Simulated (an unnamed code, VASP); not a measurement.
NaTe2: VASP beside the unnamed code

File INCAR:

```
PREC = Accurate ; ENCUT = 520
EDIFF = 1E-6 ; ISMEAR = 0
SIGMA = 0.2 ; LREAL = F
LASPH = T ; NELM = 80
ALGO = Normal ; ISIF = 2
LWAVE = F ; LCHARG = T
GGA = PE ; LELF = T
LVHAR = T ; NBANDS = 28
```

File KPOINTS:

```
Automatic mesh
0
Gamma
  6 6 2
```

The input POSCAR:

```
NaTe2
1.0
    4.4967665384      0.0000000000      0.0000000000
    0.0000000000      4.4967665384      0.0000000000
    0.0000000000      0.0000000000      9.9789457470
Na Te
2 4
Direct
    0.0000000000      0.0000000000      0.2500000000
    0.0000000000      0.0000000000      0.7500000000
    0.5000000000      0.0000000000      0.0000000000
    0.5000000000      0.0000000000      0.5000000000
    0.0000000000      0.5000000000      0.0000000000
    0.0000000000      0.5000000000      0.5000000000
```

Input for the unnamed code:

```yaml
crystal:
  lattice:
    - [4.4967665384, 0.0, 0.0]
    - [0.0, 4.4967665384, 0.0]
    - [0.0, 0.0, 9.978945747]
  atoms:
    - { symbol: Na, position: [0.0, 0.0, 0.25] }
    - { symbol: Na, position: [0.0, 0.0, 0.75] }
    - { symbol: Te, position: [0.5, 0.0, 0.0] }
    - { symbol: Te, position: [0.5, 0.0, 0.5] }
    - { symbol: Te, position: [0.0, 0.5, 0.0] }
    - { symbol: Te, position: [0.0, 0.5, 0.5] }
basis:
  ecutwfc: 420
kpoints:
  mp_grid: { grid: [6, 6, 2] }
hamiltonian:
  xc: pbe
scf:
  occupations: { method: gaussian, width: 0.2 }
  lower_state_search: "off"
output:
  forces: true
  stress: true
  eigenvalues: true
```

Alike in both runs: task single point; functional PBE; k mesh 6 × 6 × 2; occupations gaussian, width 0.2 eV; no spin polarisation.

```csv
,VASP,unnamed code
version,VASP 6.6.1,unnamed code
potentials or method,"VASP PAW PBE potentials, release 64 (Na_pv, Te)","scalar-relativistic, plane waves, PAW"
plane-wave cutoff (eV),520,420
valence electrons in the cell,38,82
```

The unnamed code gave:

- gap on the k mesh at the Fermi level (eV): none
- pressure (GPa): 0.0
- traceless stress, the component that is largest in VASP (GPa): -0.12

Question: What did VASP give for the same quantities?

Answer: gap on the k mesh at the Fermi level (eV): none; pressure (GPa): 0.0; traceless stress, the component that is largest in VASP (GPa): -0.11.

A gap of «none» marks a metal or a gap that the smearing closes. VASP's potentials hold 38 valence electrons a cell and the unnamed code's 82, so a difference there can come from the potentials and not from the codes.

Spin-orbit coupling is off throughout.

Cost of the runs:

- unnamed code: 7.3 s of wall time on 1 thread of an Arm Neoverse V2, started by `dft run input.yaml --threads 1 --pin off --max-ram 2560MiB --backend cpu --events-out ev --progress --plain --runs-dir out`.

Each time is that of a single run on a host shared with other jobs, which can slow it. A run may also have computed things that aren't shown. The unnamed code was a development build.
